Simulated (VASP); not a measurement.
# SiC5: single point with PBE

SiC5:

```
Si C
1.0
     0.00000    3.06205    3.06205
     3.06205    0.00000    3.06205
     3.06205    3.06205    0.00000
Si C
1 5
Direct
  0.00000 0.00000 0.00000
  0.40948 0.77157 0.40948
  0.40948 0.40948 0.40948
  0.75000 0.75000 0.75000
  0.77157 0.40948 0.40948
  0.40948 0.40948 0.77157
```

The cell was generated, and may not be a known phase.

```
Program                : VASP 6.6.1
Task                   : single point
Functional             : PBE
Potentials or basis    : VASP PAW PBE potentials, release 64 (Si, C)
Cutoff                 : 600 eV
k mesh                 : 4 × 4 × 4
Occupations            : gaussian, width 0.2 eV
Spin                   : no spin polarisation
Dipole correction      : no
Further INCAR settings : ALGO = Normal; EDIFF = 1e-06; NBANDS = 21
```

```
Pressure               : -0.2 GPa
Largest force          : 0.119 eV/Å
Band gap on the k mesh : zero (bands 12 and 13 overlap by 0.04 eV)
```

Forces in eV/Å, atoms in the order of the input:
```
Si   0.000  0.000  0.000
C    0.068 -0.068  0.068
C   -0.068 -0.068 -0.068
C    0.000  0.000  0.000
C   -0.068  0.068  0.068
C    0.068  0.068 -0.068
```

Levels at points of the mesh, in eV from the Fermi level:
| k point | band 8 | band 9 | band 10 | band 11 | band 12 | band 13 | band 14 | band 15 | band 16 | band 17 |
| --- | --- | --- | --- | --- | --- | --- | --- | --- | --- | --- |
| (0.00, 0.00, 0.00) | -3.47 | -3.47 | -2.14 | -2.14 | -0.60 | 0.01 | 0.01 | 0.01 | 4.46 | 4.46 |
| (0.50, 0.00, 0.00) | -4.19 | -3.55 | -1.33 | -0.47 | -0.47 | 0.47 | 0.47 | 1.64 | 5.16 | 5.16 |
| (0.50, 0.50, 0.00) | -2.62 | -1.12 | -0.46 | -0.46 | -0.01 | -0.01 | 1.45 | 1.84 | 4.18 | 4.18 |

It took 20 s on 1 thread of Intel Xeon 8481C, on a shared host, peak memory 0.19 GiB.

Caveat: the k points lie up to 0.44 Å⁻¹ apart; semilocal functionals underestimate gaps, and a narrow one can read as zero.
